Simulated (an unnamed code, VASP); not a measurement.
# AlCo3: VASP beside the unnamed code

```
Al Co
1.0
     3.57605    0.00000    0.00000
     0.00000    3.57605    0.00000
     0.00000    0.00000    3.57605
Al Co
1 3
Direct
  0.00000 0.00000 0.00000
  0.50000 0.50000 0.00000
  0.50000 0.00000 0.50000
  0.00000 0.50000 0.50000
```

Alike in both runs: task relaxation of cell and atoms; functional PBEsol; k mesh 12 × 12 × 12; occupations gaussian, width 0.1 eV; collinear spin.

|  | VASP | unnamed code |
| --- | --- | --- |
| version | VASP 6.6.1 | unnamed code |
| potentials or method | VASP PAW PBE potentials, release 64 (Al, Co) | scalar-relativistic, plane waves, PAW |
| plane-wave cutoff (eV) | 600 | 420 |
| valence electrons in the cell | 30 | 54 |

The unnamed code gave:

- gap on the k mesh at the Fermi level, each at its own relaxed structure (eV): none
- net moment per atom (μB): 0.95
- size of the moment on the site where the two differ most (μB): 1.32
- relaxed volume (Å³/atom): 10.99
- relaxed length of the cell vector where the two differ most in proportion (Å): 3.529

Estimate VASP's values.

gap on the k mesh at the Fermi level, each at its own relaxed structure (eV): none; net moment per atom (μB): 0.94; size of the moment on the site where the two differ most (μB): 1.29; relaxed volume (Å³/atom): 10.97; relaxed length of the cell vector where the two differ most in proportion (Å): 3.527.

VASP's potentials were made for PBE, not for PBEsol. Site moments also hang on the region over which each program counts them. A gap of «none» marks a metal or a gap that the smearing closes. VASP's potentials hold 30 valence electrons a cell and the unnamed code's 54, so a difference there can come from the potentials and not from the codes.
